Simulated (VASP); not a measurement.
Set up this calculation in VASP 6.6.1, as the native input.

| Item | Value |
| --- | --- |
| Task | single point |
| Functional | PBE |
| Potentials or basis | VASP PAW PBE potentials, release 64 (Ga_d, Sb) |
| Cutoff | 520 eV |
| k mesh | 10 × 10 × 10 |
| Occupations | gaussian, width 0.1 eV |
| Spin | no spin polarisation |
| Dipole correction | no |
| Further INCAR settings | ALGO = Normal; EDIFF = 1e-07; NBANDS = 24 |

The structure of GaSb4 lies in POSCAR:

```
GaSb4
1.0
   -2.7838288579      2.7838288579      4.5205545519
    2.7838288579     -2.7838288579      4.5205545519
    2.7838288579      2.7838288579     -4.5205545519
Ga Sb
1 4
Direct
    0.0000000000      0.0000000000      0.0000000000
    0.3292236009      0.3292236009      0.0000000000
    0.6707763991      0.6707763991      0.0000000000
    0.5000000000      0.0000000000      0.5000000000
    0.0000000000      0.5000000000      0.5000000000
```

The cell was generated, and may not be a known phase.

The input as run:

INCAR

```
SYSTEM = GaSb4
PREC     = Accurate       ! precision mode
ENCUT    = 520            ! plane-wave cutoff, eV
EDIFF    = 1E-7           ! SCF threshold, eV
ISMEAR   = 0              ! smearing method
SIGMA    = 0.1            ! smearing width, eV
LREAL    = .FALSE.        ! projectors in reciprocal space
LASPH    = .TRUE.         ! aspherical terms in the spheres
NELM     = 80             ! most SCF steps
ALGO     = Normal         ! electronic algorithm
ISIF     = 2              ! what is computed and relaxed
LWAVE    = .FALSE.        ! write WAVECAR
LCHARG   = .FALSE.        ! write CHGCAR
GGA      = PE             ! functional
NBANDS   = 24             ! bands
```

KPOINTS

```
Automatic mesh
0
G
  10 10 10
  0 0 0
```

Potentials or basis: VASP PAW PBE potentials, release 64 (Ga_d, Sb).

The run is started by

```console
$ cat potpaw_PBE.64/Ga_d/POTCAR potpaw_PBE.64/Sb/POTCAR > POTCAR
$ mpirun -np 1 vasp_std > vasp.out
```

It gave:

The pressure is 0.0 GPa and the band gap on the k mesh is zero (an odd number of electrons rules out a gap without spin polarisation).

Caveat: spin-orbit coupling is left out, which moves the levels of the heavy elements; an odd number of electrons without spin polarisation forces a metal; a magnetic or distorted state may lie lower.

Wall time 3.9 min on 1 thread of Intel(R) Xeon(R) 6975P-C (Granite Rapids), with other jobs on the host, peak memory 0.51 GiB.
